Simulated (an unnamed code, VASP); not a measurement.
Two plane-wave programs on CoSn2

File INCAR:

```
  PREC = Accurate
  ENCUT = 520
  EDIFF = 1E-6
  ISMEAR = 0
  SIGMA = 0.1
  LREAL = False
  LASPH = True
  NELM = 150
  ALGO = Normal
  ISIF = 2
  LWAVE = False
  LCHARG = False
  ISPIN = 2
  MAGMOM = -3 3 0 0 0 0
  LORBIT = 11
  LMAXMIX = 4
  GGA = PE
  NBANDS = 50
```

File KPOINTS:

```
regular mesh
0
Gamma
  4 4 4
```

File POSCAR:

```
CoSn2
1.0
   -2.6856505400      2.6856505400      5.3852363800
    2.6856505400     -2.6856505400      5.3852363800
    2.6856505400      2.6856505400     -5.3852363800
Co Sn
2 4
Direct
    0.3423460600      0.3423460600      0.0000000000
    0.9790687900      0.9790687900      0.0000000000
    0.8915908700      0.8915908700      0.5756834600
    0.3159074100      0.3159074100      0.4243165400
    0.8915908700      0.3159074100      0.0000000000
    0.3159074100      0.8915908700      0.0000000000
```

Input for the unnamed code:

```yaml
crystal:
  lattice:
    - [-2.68565054, 2.68565054, 5.38523638]
    - [2.68565054, -2.68565054, 5.38523638]
    - [2.68565054, 2.68565054, -5.38523638]
  atoms:
    - { symbol: Co, position: [0.34234606, 0.34234606, 0.0], spin: -3.0 }
    - { symbol: Co, position: [0.97906879, 0.97906879, 0.0], spin: 3.0 }
    - { symbol: Sn, position: [0.89159087, 0.89159087, 0.57568346] }
    - { symbol: Sn, position: [0.31590741, 0.31590741, 0.42431654] }
    - { symbol: Sn, position: [0.89159087, 0.31590741, 0.0] }
    - { symbol: Sn, position: [0.31590741, 0.89159087, 0.0] }
basis:
  ecutwfc: 420
kpoints:
  mp_grid: { grid: [4, 4, 4] }
hamiltonian:
  xc: pbe
scf:
  occupations: { method: gaussian, width: 0.1 }
  lower_state_search: "off"
output:
  forces: true
  stress: true
  eigenvalues: true
  populations: true
magnetization:
  spin_polarized: true
```

Alike in both runs: task single point; functional PBE; k mesh 4 × 4 × 4; occupations gaussian, width 0.1 eV; collinear spin.

```csv
,VASP,unnamed code
version,VASP 6.6.1,unnamed code
potentials or method,"VASP PAW PBE potentials, release 64 (Co, Sn_d), cutoff 520 eV","scalar-relativistic, plane waves, PAW"
valence electrons in the cell,74,90
```

|  | VASP | unnamed code | unnamed code less VASP |
| --- | --- | --- | --- |
| gap on the k mesh at the Fermi level (eV) | none | none | - |
| rms of the force components (eV/Å) | 9.583 | 9.420 | -0.1631 |
| net moment per atom (μB) | 0.35 | 0.36 | +0.003 |
| size of the moment on the site where the two differ most (μB) | 1.92 | 1.98 | +0.056 |

Site moments also hang on the region over which each program counts them. Atom by atom the forces differ by 0.167 eV/Å (rms over components). A gap of «none» marks a metal or a gap that the smearing closes. The functional is the same, so the differences come from potentials, cutoffs and numerics. VASP's potentials hold 74 valence electrons a cell and the unnamed code's 90, so a difference there can come from the potentials and not from the codes. The unnamed code's warnings: seeded moment not kept.

The k mesh is coarse, so the values compare programs but aren't converged.

Run times:

|  | unnamed code | VASP |
| --- | --- | --- |
| wall time | 11 s | not given |
| run on | 4 threads | 1 core |
| processor | AMD EPYC 7R43 (Zen 3) | Intel Xeon Platinum 8559C (Emerald Rapids) |
| launch command | `dft run input.yaml --threads 4 --pin off --max-ram 8192MiB --backend cpu --events-out ev --progress --plain --runs-dir out` | `mpirun -np 1 vasp_std > vasp.out` |

Each run was timed once on a host shared with other jobs, which can slow it. A time includes anything else that the run computed. The unnamed code was a development build.
